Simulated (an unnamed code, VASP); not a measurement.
# In2GaAs3: VASP beside the unnamed code

```
Ga In As
1.0
     0.00000   -4.19670    0.00000
     4.19670    0.00000    0.00000
    -2.09835    2.09835    8.95627
Ga In As
1 2 3
Direct
  0.00000 0.00000 0.00000
  0.66282 0.66282 0.32564
  0.33718 0.33718 0.67436
  0.57503 0.07503 0.15006
  0.25000 0.75000 0.50000
  0.92497 0.42497 0.84994
```

Alike in both runs: functional PBEsol; k mesh 10 × 10 × 10; occupations gaussian, width 0.1 eV; no spin polarisation.

The unnamed code relaxed the structure, and its values are those at the end. VASP's run is a single point on that final structure, the one shown.

```csv
,VASP,unnamed code
version,VASP 6.6.1,unnamed code
potentials or method,"VASP PAW PBE potentials, release 64 (Ga_d, In_d, As)","scalar-relativistic, plane waves, PAW"
plane-wave cutoff (eV),520,420
valence electrons in the cell,54,84
```

|  | VASP | unnamed code | unnamed code less VASP |
| --- | --- | --- | --- |
| gap on the k mesh at the Fermi level (eV) | none | none | - |
| pressure (GPa) | 0.1 | 0.0 | -0.11 |

VASP's potentials were made for PBE, not for PBEsol. A gap of «none» marks a metal or a gap that the smearing closes. VASP's potentials hold 54 valence electrons a cell and the unnamed code's 84, so a difference there can come from the potentials and not from the codes.

How long it took:

|  | VASP | unnamed code |
| --- | --- | --- |
| wall time | not given | 233 s |
| run on | 1 core | 2 threads |
| processor | Intel Xeon Platinum 8488C (Sapphire Rapids) | Arm Neoverse V1 |
| launch command | `mpirun -np 1 vasp_std > vasp.out` | `dft run input.yaml --threads 2 --pin off --max-ram 5120MiB --backend cpu --events-out ev --progress --plain --runs-dir out` |

Each run was timed once on a shared host, so it is rough. The unnamed code's time covers its whole relaxation, of 5 steps. The unnamed code was a development build.
